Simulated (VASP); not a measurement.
Set up this calculation in VASP 6.6.1, as the native input.

```yaml
Task: relaxation of cell and atoms
Functional: PBE
Dispersion: D3(BJ)
Potentials_or_basis: VASP PAW PBE potentials, release 64 (Sn_d)
Cutoff: 500 eV
k_mesh: 7 × 7 × 7
Occupations: gaussian, width 0.1 eV
Spin: no spin polarisation
Dipole_correction: no
Further_INCAR_settings: ALGO = Normal; EDIFF = 1e-07; IBRION = 2; EDIFFG = -0.03; NSW = 60; ISIF = 3
```

The structure of Sn lies in POSCAR:

```
Sn
1.0
    0.0000000000      3.2333430000      3.2333430000
    3.2333430000      0.0000000000      3.2333430000
    3.2333430000      3.2333430000      0.0000000000
Sn
2
Direct
    0.0000000000      0.0000000000      0.0000000000
    0.2500000000      0.2500000000      0.2500000000
```

This isn't the form of Sn at room conditions, which is tetragonal (white tin).

One way to write it, as run:

INCAR

```
  ALGO = Normal
  EDIFF = 1E-7
  EDIFFG = -0.03
  ENCUT = 500
  GGA = PE
  GGA_COMPAT = F
  IBRION = 2
  ISIF = 3
  ISMEAR = 0
  IVDW = 12
  LASPH = T
  LCHARG = F
  LREAL = F
  LWAVE = F
  NELM = 120
  NELMIN = 4
  NSW = 60
  PREC = Accurate
  SIGMA = 0.1
```

KPOINTS

```
k-points
0
Gamma
  7 7 7
```

Potentials or basis: VASP PAW PBE potentials, release 64 (Sn_d).

Command:

```console
$ cat potpaw_PBE.64/Sn_d/POTCAR > POTCAR
$ mpirun -np 1 vasp_std > vasp.out
```

Results of the run:

```json
{
  "Relaxed volume": "35.47 Å³/atom",
  "Relaxed cell": "a = 4.647 Å, b = 4.647 Å, c = 4.647 Å, α = 60.00°, β = 60.00°, γ = 60.00°",
  "Space group after relaxing (to 0.1 Å)": "Fd-3m (No. 227)",
  "Energy gained by relaxing": "10.6 meV/atom",
  "Ionic steps": "3",
  "Pressure after relaxing": "0.0 GPa",
  "Band gap on the k mesh": "zero (bands 14 and 15 overlap by 0.13 eV)",
  "Dispersion energy per atom": "-0.295 eV"
}
```

Caveat: spin-orbit coupling is left out, which moves the levels of the heavy elements.

Wall time 110 s on 1 thread of Intel(R) Xeon(R) Processor (Emerald Rapids), with other jobs on the host, peak memory 0.21 GiB.
